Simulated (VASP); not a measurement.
# Sc3As (Fm-3m) in VASP: single point with PBE

Aim: the single point of Sc3As with PBE.

Program: VASP 6.6.1. These are calculated values, not measurements. Logs are shortened: lines on timing, memory, paths and dates and some standing lists are left out, and cuts for length are marked.

## 1. The cell of the first run

Symmetry: Fm-3m, No. 225, cubic system. Conventional cell: a = 6.866 Å, b = 6.866 Å, c = 6.866 Å, α = 90.00°, β = 90.00°, γ = 90.00°. Sc (site symmetry -43m) has 10 Sc at 2.97 to 3.43 Å and 4 As at 2.97 Å within 3.9 Å. Sc (site symmetry m-3m) has 8 Sc at 2.97 Å and 6 As at 3.43 Å within 3.9 Å. Within 3.9 Å of As (site symmetry m-3m) lie 14 Sc at 2.97 to 3.43 Å.

The cell was generated, and may not be a known phase.

## 2. Single point, PBE, collinear spin

INCAR reads:

```
ALGO = Fast
EDIFF = 1E-6
ENCUT = 520
GGA = PE
ISIF = 2
ISMEAR = 0
ISPIN = 2
LASPH = True
LCHARG = True
LELF = True
LMAXMIX = 4
LORBIT = 11
LREAL = False
LVHAR = True
LWAVE = False
MAGMOM = 0.31 0.31 0.6 0
NBANDS = 31
NELM = 150
PREC = Accurate
SIGMA = 0.1
```

KPOINTS reads:

```
k-points
0
Gamma
  12 12 12
```

POSCAR reads:

```
Sc3As
1.0
    0.0000000000      3.4327656804      3.4327656804
    3.4327656804      0.0000000000      3.4327656804
    3.4327656804      3.4327656804      0.0000000000
Sc As
3 1
Direct
    0.2500000000      0.2500000000      0.2500000000
    0.7500000000      0.7500000000      0.7500000000
    0.0000000000      0.0000000000      0.0000000000
    0.5000000000      0.5000000000      0.5000000000
```

Potentials or basis: VASP PAW PBE potentials, release 64 (Sc_sv, As).

Command:

```console
$ cat potpaw_PBE.64/Sc_sv/POTCAR potpaw_PBE.64/As/POTCAR > POTCAR
$ mpirun -np 1 vasp_std > vasp.out
```

OUTCAR:

```text
EDIFF = 1E-6
   ENCUT = 520
   GGA = PE
   ISIF = 2
   ISMEAR = 0
   ISPIN = 2
   LASPH = True
   LORBIT = 11
   LREAL = False
   NELM = 150
   PREC = Accurate

 ion  position               nearest neighbor table
   1  0.250  0.250  0.250-   3 2.97   4 2.97   3 2.97   3 2.97   3 2.97   4 2.97   4 2.97   4 2.97

   2  0.750  0.750  0.750-   3 2.97   4 2.97   4 2.97   4 2.97   4 2.97   3 2.97   3 2.97   3 2.97

   3  0.000  0.000  0.000-   1 2.97   2 2.97   2 2.97   2 2.97   2 2.97   1 2.97   1 2.97   1 2.97

   4  0.500  0.500  0.500-   1 2.97   2 2.97   1 2.97   1 2.97   1 2.97   2 2.97   2 2.97   2 2.97

  LATTYP: Found a face centered cubic cell.
 ALAT       =     6.8655313608

  Lattice vectors:

 A1 = (   0.0000000000,   3.4327656804,   3.4327656804)
 A2 = (   3.4327656804,   0.0000000000,   3.4327656804)
 A3 = (   3.4327656804,   3.4327656804,   0.0000000000)

Analysis of symmetry for initial positions (statically):
=====================================================================
 Subroutine PRICEL returns:
 Original cell was already a primitive cell.

 Routine SETGRP: Setting up the symmetry group for a
 face centered cubic supercell.

 Subroutine GETGRP returns: Found 48 space group operations
 (whereof 48 operations were pure point group operations)
 out of a pool of 48 trial point group operations.

The static configuration has the point symmetry O_h .

Analysis of symmetry for dynamics (positions and initial velocities):
=====================================================================
 Subroutine PRICEL returns:
 Original cell was already a primitive cell.

 Routine SETGRP: Setting up the symmetry group for a
 face centered cubic supercell.

 Subroutine GETGRP returns: Found 48 space group operations
 (whereof 48 operations were pure point group operations)
 out of a pool of 48 trial point group operations.

The dynamic configuration has the point symmetry O_h .

Analysis of structural, dynamic, and magnetic symmetry:
=====================================================================
 Subroutine PRICEL returns:
 Original cell was already a primitive cell.

 Routine SETGRP: Setting up the symmetry group for a
 face centered cubic supercell.

 Subroutine GETGRP returns: Found 48 space group operations
 (whereof 48 operations were pure point group operations)
 out of a pool of 48 trial point group operations.

The overall configuration has the point symmetry O_h .

 Subroutine INISYM returns: Found 48 space group operations
 (whereof 48 operations are pure point group operations),
 and found     1 'primitive' translations

----------------------------------------------------------------------------------------

                                     Primitive cell

  volume of cell :      80.9026

  direct lattice vectors                    reciprocal lattice vectors
     0.000000000  3.432765680  3.432765680    -0.145655150  0.145655150  0.145655150
     3.432765680  0.000000000  3.432765680     0.145655150 -0.145655150  0.145655150
     3.432765680  3.432765680  0.000000000     0.145655150  0.145655150 -0.145655150

  length of vectors
     4.854663782  4.854663782  4.854663782     0.252282120  0.252282120  0.252282120

  position of ions in fractional coordinates (direct lattice)
     0.250000000  0.250000000  0.250000000
     0.750000000  0.750000000  0.750000000
     0.000000000  0.000000000  0.000000000
     0.500000000  0.500000000  0.500000000

  ion indices of the primitive-cell ions
   primitive index   ion index
                 1           1
                 2           2
                 3           3
                 4           4

----------------------------------------------------------------------------------------

 KPOINTS: k-points

Automatic generation of k-mesh.
 Grid dimensions read from file:
 generate k-points for:   12   12   12

 Generating k-lattice:

  Cartesian coordinates                     Fractional coordinates (reciprocal lattice)
    -0.012137929  0.012137929  0.012137929     0.083333333  0.000000000  0.000000000
     0.012137929 -0.012137929  0.012137929     0.000000000  0.083333333  0.000000000
     0.012137929  0.012137929 -0.012137929     0.000000000  0.000000000  0.083333333

  Length of vectors
     0.021023510  0.021023510  0.021023510

  Shift w.r.t. Gamma in fractional coordinates (k-lattice)
     0.000000000  0.000000000  0.000000000

 Subroutine IBZKPT returns following result:
 ===========================================

 Found     72 irreducible k-points:

 Following reciprocal coordinates:
            Coordinates               Weight
  0.000000  0.000000  0.000000      1.000000
  0.083333  0.000000  0.000000      8.000000
  0.166667  0.000000  0.000000      8.000000
  0.250000  0.000000  0.000000      8.000000
  0.333333  0.000000  0.000000      8.000000
  0.416667  0.000000  0.000000      8.000000
[... 16 lines left out ...]
  0.500000  0.166667  0.000000     24.000000
 -0.416667  0.166667  0.000000     24.000000
 [... further k-points ...]
   k-points           NKPTS =     72   k-points in BZ     NKDIM =     72   number of bands    NBANDS=     31
   number of dos      NEDOS =    301   number of ions     NIONS =      4
   total plane-waves  NPLWV =  46656
   dimension x,y,z NGX =    36 NGY =   36 NGZ =   36
   dimension x,y,z NGXF=    72 NGYF=   72 NGZF=   72
   ions per type =               3   1
   NGX,Y,Z   is equivalent  to a cutoff of  12.33, 12.33, 12.33 a.u.
   NGXF,Y,Z  is equivalent  to a cutoff of  24.66, 24.66, 24.66 a.u.
 SYSTEM =  unknown system
   PREC   = accura    normal or accurate (medium, high low for compatibility)
   ISTART =      0    job   : 0-new  1-cont  2-samecut
   ICHARG =      2    charge: 1-file 2-atom 10-const
   ISPIN  =      2    spin polarized calculation?
   LNONCOLLINEAR =      F non collinear calculations
   LSORBIT =      F    spin-orbit coupling
   LASPH  =      T    aspherical Exc in radial PAW
   ENCUT  =  520.0 eV  38.22 Ry    6.18 a.u.   9.03  9.03  9.03*2*pi/ulx,y,z
   NELM   =    150;   NELMIN=  2; NELMDL= -5     # of ELM steps
   EDIFF  = 0.1E-05   stopping-criterion for ELM
   LREAL  =      F    real-space projection
   EDIFFG = 0.1E-04   stopping-criterion for IOM
   NSW    =      0    number of steps for IOM
   IBRION =     -1    ionic relax: 0-MD 1-quasi-New 2-CG
   NFREE  =      0    steps in history (QN), initial steepest desc. (CG)
   ISIF   =      2    stress and relaxation
   ISYM   =      2    0-nonsym 1-usesym 2-fastsym
   POTIM  = 0.5000    time-step for ionic-motion
   TEBEG  =    0.0;   TEEND  =   0.0 temperature during run
   PSTRESS=    0.0 pullay stress
   NELECT =      38.0000    total number of electrons
   NUPDOWN=      -1.0000    fix difference up-down
   EMIN   =  10.00;   EMAX   =-10.00  energy-range for DOS
   EFERMI =   0.00;   METHOD = LEGACY
   ISMEAR =     0;   SIGMA  =   0.10  broadening in eV -4-tet -1-fermi 0-gaus
   EFERMI_NEDOS =   21; number of points for ismear=-14 and -15
   IALGO  =     68    algorithm
   IMIX   =      4    mixing-type and parameters
     AMIX     =   0.40;   BMIX     =  1.00
     AMIX_MAG =   1.60;   BMIX_MAG =  1.00
  volume/ion in A,a.u.               =      20.23       136.49
  Fermi-wavevector in a.u.,A,eV,Ry     =   1.272571  2.404810 22.033762  1.619436
  Thomas-Fermi vector in A             =   2.405442
   LORBIT       =     11    0 simple, 1 ext, 2 COOP (PROOUT), +10 PAW based schemes
   GGA     = PE    functional components
   LHFCALC =     F    Hartree Fock is set to
   AEXX    =    0.0000 exact exchange contribution
   IVDW    =     0    specifies the selected vdW correction
   LEPSILON=     F    determine dielectric tensor
   LRPA    =     F    only Hartree local field effects (RPA)
 spin polarized calculation
 RMM-DIIS sequential band-by-band and
 Gauss-broadening in eV      SIGMA  =   0.10
  energy-cutoff  :      520.00
  volume of cell :       80.90
 maximum number of plane-waves:      2200
   NGX = 17   NGY = 17   NGZ = 17

 number of electron      37.9999986 magnetization       0.0036586

 Free energy of the ion-electron system (eV)
  ---------------------------------------------------
  ext. energy  EPLUGINS =         0.00000000
  ---------------------------------------------------
  free energy    TOTEN  =       -24.32902401 eV

  energy without entropy =      -24.30065913  energy(sigma->0) =      -24.31484157

 E-fermi :   5.6049     XC(G=0): -10.6144

 val. band max:        5.5998686983   @ k =  -0.3333   0.0833   0.0000
 cond. band min:       5.6094831431   @ k =  -0.2500   0.0833   0.0000
 fundamental gap:      0.0096144448
 Fermi energy:         5.6048769623

 spin component 1

 k-point     1 :       0.0000    0.0000    0.0000
  band No.  band energies     occupation
      1     -43.7812      1.00000
      2     -43.6342      1.00000
      3     -43.6015      1.00000
      4     -22.5511      1.00000
      5     -22.5511      1.00000
      6     -22.5511      1.00000
[... 805 lines left out ...]
     30       9.1182      0.00000
     31       9.7461      0.00000

 [... further k-points ...]

 spin component 2

 k-point     1 :       0.0000    0.0000    0.0000
  band No.  band energies     occupation
      1     -43.7803      1.00000
      2     -43.6338      1.00000
      3     -43.6008      1.00000
      4     -22.5501      1.00000
      5     -22.5501      1.00000
      6     -22.5501      1.00000
[... 805 lines left out ...]
     30       9.1190      0.00000
     31       9.7603      0.00000

 [... further k-points ...]

------------------------ aborting loop because EDIFF is reached ----------------------------------------

  FORCE on cell =-STRESS in cart. coord.  units (eV):
  Direction    XX          YY          ZZ          XY          YZ          ZX
  --------------------------------------------------------------------------------------
  -------------------------------------------------------------------------------------
  Total        0.0613742      0.0613742      0.0613742      0.0000000      0.0000000     -0.0000000
  in kB        1.2154405      1.2154405      1.2154405      0.0000000      0.0000000     -0.0000000
  external PRESSURE =       1.2154405 kB  Pullay stress =       0.0000000 kB

 VOLUME and BASIS-vectors are now :
 -----------------------------------------------------------------------------
  energy-cutoff  :      520.00
  volume of cell :       80.90
      direct lattice vectors                 reciprocal lattice vectors
     0.000000000  3.432765680  3.432765680    -0.145655150  0.145655150  0.145655150
     3.432765680  0.000000000  3.432765680     0.145655150 -0.145655150  0.145655150
     3.432765680  3.432765680  0.000000000     0.145655150  0.145655150 -0.145655150

 POSITION                                       TOTAL-FORCE (eV/Angst)
 -----------------------------------------------------------------------------------
      1.71638      1.71638      1.71638        -0.000000     -0.000000     -0.000000
      5.14915      5.14915      5.14915         0.000000      0.000000      0.000000
      0.00000      0.00000      0.00000         0.000000     -0.000000     -0.000000
      3.43277      3.43277      3.43277         0.000000     -0.000000      0.000000
 -----------------------------------------------------------------------------------
    total drift:                                0.000000      0.000000      0.000000

  FREE ENERGIE OF THE ION-ELECTRON SYSTEM (eV)
  ---------------------------------------------------
  free  energy   TOTEN  =       -24.3290240072 eV

  energy  without entropy=      -24.3006591289  energy(sigma->0) =      -24.31484157

 total charge

# of ion       s       p       d       tot
------------------------------------------
    1        2.217   6.108   1.205   9.530
    2        2.217   6.108   1.205   9.530
    3        2.320   6.057   1.237   9.614
    4        1.201   1.445   0.047   2.692
--------------------------------------------------
tot          7.955  19.717   3.694  31.367

 magnetization (x)

# of ion       s       p       d       tot
------------------------------------------
    1        0.000   0.000   0.000   0.000
    2        0.000   0.000   0.000   0.000
    3        0.000   0.000   0.001   0.002
    4        0.000  -0.000   0.000  -0.000
--------------------------------------------------
tot          0.000   0.000   0.002   0.002
```

It took 12 min on 1 thread of Intel Xeon 8481C, shared host; peak memory 0.42 GiB.

What came out:

```yaml
Free_energy: -24.3290 eV
Pressure: 0.1 GPa
Band_gap_on_the_k_mesh: zero (filled and empty bands overlap)
Net_moment: 0.00 μB per cell
Valence_electrons_inside_the_program's_atomic_spheres: Sc 9.53, 9.61 (each value once); As 2.69
```

Levels at points of the mesh, in eV from the Fermi level:
Spin up:
```
           k point  band 17  band 18  band 19  band 20  band 21  band 22
(0.00, 0.00, 0.00)    -1.67    -1.34    -1.34     0.15     0.15     0.15
(0.50, 0.00, 0.00)    -0.17    -0.04    -0.04     0.10     0.10     0.11
(0.50, 0.50, 0.00)    -1.93    -1.76     0.26     0.29     0.29     1.29
```
Spin down:
| k point | band 17 | band 18 | band 19 | band 20 | band 21 | band 22 |
| --- | --- | --- | --- | --- | --- | --- |
| (0.00, 0.00, 0.00) | -1.67 | -1.34 | -1.34 | 0.15 | 0.15 | 0.15 |
| (0.50, 0.00, 0.00) | -0.17 | -0.04 | -0.04 | 0.10 | 0.10 | 0.11 |
| (0.50, 0.50, 0.00) | -1.93 | -1.76 | 0.26 | 0.30 | 0.30 | 1.29 |
